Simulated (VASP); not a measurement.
CdO2:

```
Cd O
1.0
     4.88078    0.00000    0.00000
     0.00000    4.97639    0.00000
     0.00000    0.00000    3.25001
Cd O
2 4
Direct
  0.50000 0.50000 0.50000
  0.00000 0.00000 0.00000
  0.78583 0.17982 0.50000
  0.21417 0.82018 0.50000
  0.28583 0.32018 0.00000
  0.71417 0.67982 0.00000
```

- Program: VASP 6.6.1
- Task: relaxation of cell and atoms
- Functional: PBEsol
- Potentials or basis: VASP PAW PBE potentials, release 64 (Cd, O)
- Cutoff: 600 eV
- k mesh: 4 × 4 × 6
- Occupations: fermi-dirac, width 0.03 eV
- Spin: no spin polarisation

At the start: pressure 0.5 GPa; volume 13.16 Å³/atom.

Question: How do energy, volume and symmetry change on relaxing?

Answer: Over 23 steps the energy falls by 19.7 meV/atom and the volume is 13.17 Å³/atom (+0.1 %); space group Pnnm (No. 58, to 0.1 Å) before and after.

Step by step:
```tsv
step	energy change (eV)	largest force (eV/Å)	pressure (GPa)	volume (Å³)
1	0.0000	0.5086	0.51	78.94
2	-0.0531	0.3510	-0.23	79.41
3	-0.1010	0.0587	-1.54	80.56
4	-0.1014	0.0520	-1.46	80.48
5	-0.1066	0.1277	1.17	78.58
6	-0.1086	0.0894	0.23	79.22
7	-0.1129	0.0487	0.10	79.01
8	-0.1136	0.0356	0.05	78.88
9	-0.1136	0.0357	0.05	78.88
10	-0.1140	0.0342	-0.02	78.95
11	-0.1151	0.0307	-0.25	79.13
12	-0.1159	0.0295	-0.71	79.51
13	-0.1160	0.0287	-0.70	79.50
14	-0.1163	0.0263	-0.65	79.48
15	-0.1168	0.0218	-0.54	79.42
16	-0.1175	0.0131	-0.32	79.32
17	-0.1175	0.0027	0.10	79.10
18	-0.1178	0.0057	-0.11	79.21
19	-0.1178	0.0058	-0.08	79.18
20	-0.1180	0.0061	0.00	79.11
21	-0.1180	0.0069	0.16	78.95
22	-0.1180	0.0068	0.10	78.99
23	-0.1181	0.0084	0.02	79.03
```

Final structure:
```
CELL_PARAMETERS angstrom
4.70195 0.00000 0.00000
0.00000 4.98460 0.00000
0.00000 0.00000 3.37190
ATOMIC_POSITIONS crystal
Cd 0.50000 0.50000 0.50000
Cd 0.00000 0.00000 0.00000
O 0.80759 0.17904 0.50000
O 0.19241 0.82096 0.50000
O 0.30759 0.32096 0.00000
O 0.69241 0.67904 0.00000
```

Caveat: the PAW data sets were made with another functional, which shifts forces and pressure a little.

Time and hardware: the PBEsol cell relaxation behind this (6 atoms in its input) took 8.5 min (wall time) on one MPI rank of Intel Xeon 6975P-C (Granite Rapids). The command was `mpirun -np 1 vasp_std > vasp.out`. The host was shared with other jobs.
